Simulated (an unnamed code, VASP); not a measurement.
## Cs in VASP and in the unnamed code

```
CELL_PARAMETERS angstrom
3.24851 -4.54486 0.01100
2.95194 4.33848 -0.08805
-2.70052 0.03762 4.40497
ATOMIC_POSITIONS crystal
Cs 0.00000 0.00000 0.50000
```

Alike in both runs: task single point; functional r2SCAN; k mesh 4 × 5 × 5; occupations fermi-dirac, width 0.15 eV; no spin polarisation.

|  | VASP | unnamed code |
| --- | --- | --- |
| version | VASP 6.6.1 | unnamed code |
| potentials or method | VASP PAW PBE potentials, release 64 (Cs_sv), cutoff 520 eV | plane waves, PAW |
| valence electrons in the cell | 9 | 9 |

```csv
,VASP,unnamed code,unnamed code less VASP
pressure (GPa),0.0,0.0,+0.01
"traceless stress, the component that is largest in VASP (GPa)",-0.11,-0.11,0.000
```

VASP's potentials were made for PBE, not for r2SCAN. The unnamed code's warnings: stress scf threshold loose.

Spin-orbit coupling is off throughout.
